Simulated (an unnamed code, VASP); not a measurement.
**Two plane-wave programs on Bi2Te3**

```
Bi Te
1.0
     4.47153    0.00000    0.00000
    -2.23577    3.87246    0.00000
     0.00000    0.00000   32.86958
Bi Te
4 6
Direct
  0.33333 0.66667 0.23156
  0.66667 0.33333 0.28301
  0.00000 0.00000 0.53574
  0.33333 0.66667 0.58823
  0.00000 0.00000 0.35609
  0.33333 0.66667 0.40979
  0.66667 0.33333 0.46306
  0.66667 0.33333 0.66267
  0.00000 0.00000 0.71593
  0.33333 0.66667 0.76722
```

Alike in both runs: functional PBE; k mesh 9 × 9 × 1; occupations gaussian, width 0.1 eV; no spin polarisation.

The unnamed code relaxed the structure, and its values are those at the end. VASP's run is a single point on that final structure, the one shown.

|  | VASP | unnamed code |
| --- | --- | --- |
| version | VASP 6.6.1 | unnamed code |
| potentials or method | VASP PAW PBE potentials, release 64 (Bi_d, Te) | scalar-relativistic, plane waves, PAW |
| plane-wave cutoff (eV) | 520 | 420 |
| valence electrons in the cell | 96 | 156 |

VASP gave:

```
gap on the k mesh at the Fermi level (eV) : none
rms of the force components (eV/Å)        : 0.008
```

Q: Estimate the unnamed code's values.

A: gap on the k mesh at the Fermi level (eV): none; rms of the force components (eV/Å): 0.006.

A gap of «none» marks a metal or a gap that the smearing closes. With one functional, cell and mesh, what is left measures potentials, basis and numerics. VASP's potentials hold 96 valence electrons a cell and the unnamed code's 156, so a difference there can come from the potentials and not from the codes. The unnamed code's warnings: xc potential rough in thin density.

Spin-orbit coupling is off throughout.

Run times:

- unnamed code: 188 s of wall time on 1 thread of an AMD EPYC 9R45 (Zen 5), started by `dft run input.yaml --threads 1 --pin off --max-ram 2560MiB --backend cpu --events-out ev --progress --plain --runs-dir out`.

Each run was timed once on a host shared with other jobs, which can slow it. The unnamed code's time covers its whole relaxation, of 6 steps. The unnamed code was a development build. These times show the scale of the cost.
